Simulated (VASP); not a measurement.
# Lu (P6_3/mmc) in VASP: a series of runs

The runs below take Lu through single point, with PBEsol.

Program: VASP 6.6.1. These are calculated values, not measurements. Logs are shortened: lines on timing, memory, paths and dates and some standing lists are left out, and cuts for length are marked.

## 1. The cell of the first run

Symmetry: P6_3/mmc, No. 194, hexagonal system. Conventional cell: a = 3.498 Å, b = 3.498 Å, c = 5.548 Å, α = 90.00°, β = 90.00°, γ = 120.00°. Within 4.5 Å of Lu (site symmetry -6m2) lie 12 Lu at 3.43 to 3.50 Å.

## 2. Single point, PBEsol (29.40 Å³/atom)

INCAR reads:

```
SYSTEM = Lu
ALGO = Normal ; EDIFF = 1E-6
ENCUT = 520 ; GGA = PS
ISIF = 2 ; ISMEAR = -1
LASPH = .TRUE. ; LCHARG = .FALSE.
LREAL = .FALSE. ; LWAVE = .FALSE.
NBANDS = 32 ; NELM = 60
PREC = Accurate ; SIGMA = 0.03
```

KPOINTS reads:

```
k-points
0
G
  13 13 8
  0 0 0
```

POSCAR reads:

```
Lu
1.0
    3.4981600094      0.0000000000      0.0000000000
   -1.7490800047      3.0294954348      0.0000000000
    0.0000000000      0.0000000000      5.5479824696
Lu
2
Direct
    0.3333333333      0.6666666667      0.2500000000
    0.6666666667      0.3333333333      0.7500000000
```

Potentials or basis: VASP PAW PBE potentials, release 64 (Lu).

On the command line:

```console
$ cat potpaw_PBE.64/Lu/POTCAR > POTCAR
$ mpirun -np 1 vasp_std > vasp.out
```

OUTCAR:

```text
SYSTEM = Lu
   EDIFF = 1E-6
   ENCUT = 520
   GGA = PS
   ISIF = 2
   ISMEAR = -1
   LASPH = .TRUE.
   LREAL = .FALSE.
   NELM = 60
   PREC = Accurate

 ion  position               nearest neighbor table
   1  0.333  0.667  0.250-   2 3.43   2 3.43   2 3.43   2 3.43   2 3.43   2 3.43
   2  0.667  0.333  0.750-   1 3.43   1 3.43   1 3.43   1 3.43   1 3.43   1 3.43

  LATTYP: Found a hexagonal cell.
 ALAT       =     3.4981600094
 C/A-ratio  =     1.5859716121

  Lattice vectors:

 A1 = (   3.4981600094,   0.0000000000,   0.0000000000)
 A2 = (  -1.7490800047,   3.0294954348,   0.0000000000)
 A3 = (   0.0000000000,   0.0000000000,   5.5479824696)

Analysis of symmetry for initial positions (statically):
=====================================================================
 Subroutine PRICEL returns:
 Original cell was already a primitive cell.

 Routine SETGRP: Setting up the symmetry group for a
 hexagonal supercell.

 Subroutine GETGRP returns: Found 24 space group operations
 (whereof 12 operations were pure point group operations)
 out of a pool of 24 trial point group operations.

The static configuration has the point symmetry D_3d.
 The point group associated with its full space group is D_6h.

Analysis of symmetry for dynamics (positions and initial velocities):
=====================================================================
 Subroutine PRICEL returns:
 Original cell was already a primitive cell.

 Routine SETGRP: Setting up the symmetry group for a
 hexagonal supercell.

 Subroutine GETGRP returns: Found 24 space group operations
 (whereof 12 operations were pure point group operations)
 out of a pool of 24 trial point group operations.

The dynamic configuration has the point symmetry D_3d.
 The point group associated with its full space group is D_6h.

 Subroutine INISYM returns: Found 24 space group operations
 (whereof 12 operations are pure point group operations),
 and found     1 'primitive' translations

----------------------------------------------------------------------------------------

                                     Primitive cell

  volume of cell :      58.7956

  direct lattice vectors                    reciprocal lattice vectors
     3.498160009  0.000000000  0.000000000     0.285864568  0.165043985  0.000000000
    -1.749080005  3.029495435  0.000000000     0.000000000  0.330087971  0.000000000
     0.000000000  0.000000000  5.547982470     0.000000000  0.000000000  0.180245703

  length of vectors
     3.498160009  3.498160010  5.547982470     0.330087971  0.330087971  0.180245703

  position of ions in fractional coordinates (direct lattice)
     0.333333333  0.666666667  0.250000000
     0.666666667  0.333333333  0.750000000

  ion indices of the primitive-cell ions
   primitive index   ion index
                 1           1
                 2           2

----------------------------------------------------------------------------------------

 KPOINTS: k-points

Automatic generation of k-mesh.
 Grid dimensions read from file:
 generate k-points for:   13   13    8

 Generating k-lattice:

  Cartesian coordinates                     Fractional coordinates (reciprocal lattice)
     0.021989582  0.012695691  0.000000000     0.076923077  0.000000000  0.000000000
     0.000000000  0.025391382  0.000000000     0.000000000  0.076923077  0.000000000
     0.000000000  0.000000000  0.022530713     0.000000000  0.000000000  0.125000000

  Length of vectors
     0.025391382  0.025391382  0.022530713

  Shift w.r.t. Gamma in fractional coordinates (k-lattice)
     0.000000000  0.000000000  0.000000000

 Subroutine IBZKPT returns following result:
 ===========================================

 Found    105 irreducible k-points:

 Following reciprocal coordinates:
            Coordinates               Weight
  0.000000  0.000000  0.000000      1.000000
  0.076923 -0.000000  0.000000      6.000000
  0.153846  0.000000  0.000000      6.000000
  0.230769 -0.000000  0.000000      6.000000
  0.307692  0.000000  0.000000      6.000000
  0.384615 -0.000000  0.000000      6.000000
[... 16 lines left out ...]
  0.076923 -0.000000  0.125000     12.000000
  0.153846  0.000000  0.125000     12.000000
 [... further k-points ...]
   k-points           NKPTS =    105   k-points in BZ     NKDIM =    105   number of bands    NBANDS=     32
   number of dos      NEDOS =    301   number of ions     NIONS =      2
   total plane-waves  NPLWV =  32928
   dimension x,y,z NGX =    28 NGY =   28 NGZ =   42
   dimension x,y,z NGXF=    56 NGYF=   56 NGZF=   84
   ions per type =               2
   NGX,Y,Z   is equivalent  to a cutoff of  13.31, 13.31, 12.59 a.u.
   NGXF,Y,Z  is equivalent  to a cutoff of  26.61, 26.61, 25.17 a.u.
 SYSTEM =  Lu
   PREC   = accura    normal or accurate (medium, high low for compatibility)
   ISTART =      0    job   : 0-new  1-cont  2-samecut
   ICHARG =      2    charge: 1-file 2-atom 10-const
   ISPIN  =      1    spin polarized calculation?
   LNONCOLLINEAR =      F non collinear calculations
   LSORBIT =      F    spin-orbit coupling
   LASPH  =      T    aspherical Exc in radial PAW
   ENCUT  =  520.0 eV  38.22 Ry    6.18 a.u.   6.50  6.50 10.32*2*pi/ulx,y,z
   NELM   =     60;   NELMIN=  2; NELMDL= -5     # of ELM steps
   EDIFF  = 0.1E-05   stopping-criterion for ELM
   LREAL  =      F    real-space projection
   EDIFFG = 0.1E-04   stopping-criterion for IOM
   NSW    =      0    number of steps for IOM
   IBRION =     -1    ionic relax: 0-MD 1-quasi-New 2-CG
   NFREE  =      0    steps in history (QN), initial steepest desc. (CG)
   ISIF   =      2    stress and relaxation
   ISYM   =      2    0-nonsym 1-usesym 2-fastsym
   POTIM  = 0.5000    time-step for ionic-motion
   TEBEG  =    0.0;   TEEND  =   0.0 temperature during run
   PSTRESS=    0.0 pullay stress
   NELECT =      50.0000    total number of electrons
   NUPDOWN=      -1.0000    fix difference up-down
   EMIN   =  10.00;   EMAX   =-10.00  energy-range for DOS
   EFERMI =   0.00;   METHOD = LEGACY
   ISMEAR =    -1;   SIGMA  =   0.03  broadening in eV -4-tet -1-fermi 0-gaus
   EFERMI_NEDOS =   21; number of points for ismear=-14 and -15
   IALGO  =     38    algorithm
   IMIX   =      4    mixing-type and parameters
     AMIX     =   0.40;   BMIX     =  1.00
     AMIX_MAG =   1.60;   BMIX_MAG =  1.00
  volume/ion in A,a.u.               =      29.40       198.39
  Fermi-wavevector in a.u.,A,eV,Ry     =   1.551017  2.930997 32.730895  2.405653
  Thomas-Fermi vector in A             =   2.655597
   LORBIT       =      0    0 simple, 1 ext, 2 COOP (PROOUT), +10 PAW based schemes
   GGA     = PS    functional components
   LHFCALC =     F    Hartree Fock is set to
   AEXX    =    0.0000 exact exchange contribution
   IVDW    =     0    specifies the selected vdW correction
   LEPSILON=     F    determine dielectric tensor
   LRPA    =     F    only Hartree local field effects (RPA)
 non-spin polarized calculation
  energy-cutoff  :      520.00
  volume of cell :       58.80
 maximum number of plane-waves:      1640
 NGX is ok and might be reduce to    28

 number of electron      49.9999999 magnetization

 Free energy of the ion-electron system (eV)
  ---------------------------------------------------
  ext. energy  EPLUGINS =         0.00000000
  ---------------------------------------------------
  free energy    TOTEN  =        -9.87006353 eV

  energy without entropy =       -9.85929505  energy(sigma->0) =       -9.86467929

 E-fermi :   2.0430     XC(G=0): -10.7282

 val. band max:        2.0203049197   @ k =   0.3846  -0.0000   0.1250
 cond. band min:       2.0457679452   @ k =   0.1538   0.0769   0.0000
 fundamental gap:      0.0254630254
 Fermi energy:         2.0430206844

 k-point     1 :       0.0000    0.0000    0.0000
  band No.  band energies     occupation
      1     -54.1581      2.00000
      2     -54.1260      2.00000
      3     -25.0749      2.00000
      4     -24.6641      2.00000
      5     -24.6641      2.00000
      6     -24.5877      2.00000
[... 24 lines left out ...]
     31       5.5315      0.00000
     32       5.5315      0.00000

 k-point     2 :       0.0769   -0.0000    0.0000
  band No.  band energies     occupation
      1     -54.1568      2.00000
      2     -54.1255      2.00000
      3     -25.0658      2.00000
      4     -24.6833      2.00000
      5     -24.6706      2.00000
      6     -24.6079      2.00000
[... 24 lines left out ...]
     31       5.3155      0.00000
     32       5.3855      0.00000

 k-point     3 :       0.1538    0.0000    0.0000
  band No.  band energies     occupation
      1     -54.1530      2.00000
      2     -54.1241      2.00000
      3     -25.0394      2.00000
      4     -24.7364      2.00000
      5     -24.6880      2.00000
      6     -24.6630      2.00000
[... 24 lines left out ...]
     31       5.1858      0.00000
     32       5.4379      0.00000

 k-point     4 :       0.2308   -0.0000    0.0000
  band No.  band energies     occupation
      1     -54.1474      2.00000
      2     -54.1224      2.00000
      3     -24.9990      2.00000
      4     -24.8117      2.00000
      5     -24.7383      2.00000
      6     -24.7117      2.00000
[... 24 lines left out ...]
     31       5.6901      0.00000
     32       6.0459      0.00000

 k-point     5 :       0.3077    0.0000    0.0000
  band No.  band energies     occupation
      1     -54.1411      2.00000
      2     -54.1209      2.00000
      3     -24.9499      2.00000
      4     -24.8918      2.00000
      5     -24.8154      2.00000
      6     -24.7361      2.00000
[... 584 lines left out ...]
     31       7.3348      0.00000
     32       7.5608      0.00000

 k-point    22 :       0.0000    0.0000    0.1250
  band No.  band energies     occupation
      1     -54.1569      2.00000
      2     -54.1272      2.00000
      3     -25.0564      2.00000
      4     -24.6612      2.00000
      5     -24.6612      2.00000
      6     -24.5906      2.00000
[... 24 lines left out ...]
     31       5.7188      0.00000
     32       5.7188      0.00000

 k-point    23 :       0.0769   -0.0000    0.1250
  band No.  band energies     occupation
      1     -54.1556      2.00000
      2     -54.1267      2.00000
      3     -25.0482      2.00000
      4     -24.6799      2.00000
      5     -24.6675      2.00000
      6     -24.6173      2.00000
[... 24 lines left out ...]
     31       5.6000      0.00000
     32       5.6099      0.00000

 k-point    24 :       0.1538    0.0000    0.1250
  band No.  band energies     occupation
      1     -54.1519      2.00000
      2     -54.1252      2.00000
      3     -25.0250      2.00000
      4     -24.7315      2.00000
      5     -24.6846      2.00000
      6     -24.6750      2.00000
[... 24 lines left out ...]
     31       5.5322      0.00000
     32       5.5404      0.00000

 [... further k-points ...]

------------------------ aborting loop because EDIFF is reached ----------------------------------------

  FORCE on cell =-STRESS in cart. coord.  units (eV):
  Direction    XX          YY          ZZ          XY          YZ          ZX
  --------------------------------------------------------------------------------------
  -------------------------------------------------------------------------------------
  Total       -0.8963492     -0.8963492     -1.3593373      0.0000000      0.0000000      0.0000000
  in kB      -24.4254617    -24.4254617    -37.0418585      0.0000000      0.0000000      0.0000000
  external PRESSURE =     -28.6309273 kB  Pullay stress =       0.0000000 kB

 VOLUME and BASIS-vectors are now :
 -----------------------------------------------------------------------------
  energy-cutoff  :      520.00
  volume of cell :       58.80
      direct lattice vectors                 reciprocal lattice vectors
     3.498160009  0.000000000  0.000000000     0.285864568  0.165043985  0.000000000
    -1.749080005  3.029495435  0.000000000     0.000000000  0.330087971  0.000000000
     0.000000000  0.000000000  5.547982470     0.000000000  0.000000000  0.180245703

 POSITION                                       TOTAL-FORCE (eV/Angst)
 -----------------------------------------------------------------------------------
     -0.00000      2.01966      1.38700         0.000000     -0.000000      0.000000
      1.74908      1.00983      4.16099        -0.000000      0.000000      0.000000
 -----------------------------------------------------------------------------------
    total drift:                               -0.000000      0.000000     -0.000000

  FREE ENERGIE OF THE ION-ELECTRON SYSTEM (eV)
  ---------------------------------------------------
  free  energy   TOTEN  =        -9.8700635322 eV

  energy  without entropy=       -9.8592950485  energy(sigma->0) =       -9.86467929
```

It took 96 s on 1 thread of Intel Xeon 6975P-C (Granite Rapids), shared host; peak memory 0.3 GiB.

What came out:

```yaml
Free_energy: -9.8701 eV
Pressure: -2.9 GPa
Band_gap_on_the_k_mesh: zero (bands 25 and 26 overlap by 1.73 eV)
```

Stress tensor (GPa, compression positive):
```
-2.44  0.00  0.00
 0.00 -2.44  0.00
 0.00  0.00 -3.70
```

Caveat: the PAW data sets were made with another functional, which shifts forces and pressure a little; spin-orbit coupling is left out, which moves the levels of the heavy elements.

## 3. Single point, PBEsol (zz strain of +1 %)

INCAR reads:

```
PREC     = Accurate       # precision mode
ENCUT    = 520            # plane-wave cutoff, eV
EDIFF    = 1E-6           # SCF threshold, eV
ISMEAR   = -1             # smearing method
SIGMA    = 0.03           # smearing width, eV
LREAL    = F              # projectors in reciprocal space
LASPH    = T              # aspherical terms in the spheres
NELM     = 80             # most SCF steps
ALGO     = Normal         # electronic algorithm
ISIF     = 2              # what is computed and relaxed
LWAVE    = F              # write WAVECAR
LCHARG   = T              # write CHGCAR
GGA      = PS             # functional
LELF     = T              # ELF
LVHAR    = T            
NBANDS   = 32             # bands
```

KPOINTS reads:

```
regular mesh
0
Gamma
  13 13 8
```

POSCAR reads:

```
Lu
1.0
    3.5098988894      0.0000000000      0.0000000000
   -1.7549494447      3.0396616030      0.0000000000
    0.0000000000      0.0000000000      5.6222660000
Lu
2
Direct
    0.3333333333      0.6666666667      0.2500000000
    0.6666666667      0.3333333333      0.7500000000
```

Potentials or basis: VASP PAW PBE potentials, release 64 (Lu).

On the command line:

```console
$ cat potpaw_PBE.64/Lu/POTCAR > POTCAR
$ mpirun -np 1 vasp_std > vasp.out
```

Wall time 92 s (1 thread of Intel Xeon 6975P-C (Granite Rapids), shared host); peak memory 0.3 GiB.

Results (log left out):

| Property | Result |
| --- | --- |
| Free energy | -9.8428 eV |
| Pressure | -3.4 GPa |
| Band gap on the k mesh | zero (bands 25 and 26 overlap by 1.65 eV) |

Stress tensor (GPa, compression positive):
```
-2.85  0.00  0.00
 0.00 -2.85  0.00
 0.00  0.00 -4.62
```

Levels at points of the mesh, in eV from the Fermi level:
```tsv
k point	band 21	band 22	band 23	band 24	band 25	band 26	band 27	band 28	band 29	band 30
(0.00, 0.00, 0.00)	-4.92	-4.90	-4.90	-2.45	0.44	2.18	2.18	2.35	2.83	2.83
(0.00, 0.00, 0.50)	-4.90	-4.90	-4.39	-4.39	1.07	1.07	2.12	2.12	2.12	2.12
```

Caveat: the cell differs from its parent crystal (zz strain of +1 %); the cell stands under tension; the PAW data sets were made with another functional, which shifts forces and pressure a little; spin-orbit coupling is left out, which moves the levels of the heavy elements.

## 4. Single point, PBEsol (zz strain of +2 %)

INCAR reads:

```
ALGO = Normal
EDIFF = 1E-6
ENCUT = 520
GGA = PS
ISIF = 2
ISMEAR = -1
LASPH = True
LCHARG = True
LELF = True
LREAL = False
LVHAR = True
LWAVE = False
NBANDS = 32
NELM = 100
PREC = Accurate
SIGMA = 0.03
```

KPOINTS reads:

```
k-points
0
Gamma
  13 13 8
```

POSCAR: that of step 3 with these lines changed.

```diff
@@ -4,3 +4,3 @@
    -1.7549494447      3.0396616030      0.0000000000
-    0.0000000000      0.0000000000      5.6222660000
+    0.0000000000      0.0000000000      5.6779320000
 Lu
```

On the command line:

```console
$ cat potpaw_PBE.64/Lu/POTCAR > POTCAR
$ mpirun -np 1 vasp_std > vasp.out
```

Wall time 90 s (1 thread of Intel Xeon 6975P-C (Granite Rapids), shared host); peak memory 0.3 GiB.

The run converged. Its results:

* Free energy: -9.8239 eV
* Pressure: -3.8 GPa
* Band gap on the k mesh: zero (bands 25 and 26 overlap by 1.58 eV)

Stress tensor (GPa, compression positive):
```
-3.05  0.00  0.00
 0.00 -3.05  0.00
 0.00  0.00 -5.44
```

Levels at points of the mesh, in eV from the Fermi level:
| k point | band 23 | band 24 | band 25 | band 26 | band 27 | band 28 |
| --- | --- | --- | --- | --- | --- | --- |
| (0.00, 0.00, 0.00) | -4.92 | -2.47 | 0.34 | 2.18 | 2.18 | 2.25 |
| (0.00, 0.00, 0.50) | -4.41 | -4.41 | 1.02 | 1.02 | 2.14 | 2.14 |

Caveat: the cell differs from its parent crystal (zz strain of +2 %); the cell stands under tension; the PAW data sets were made with another functional, which shifts forces and pressure a little; spin-orbit coupling is left out, which moves the levels of the heavy elements.

(Part 1 of 2 ends here.)

The gap in the log of VASP goes by the Fermi energy; the results here count the filled bands.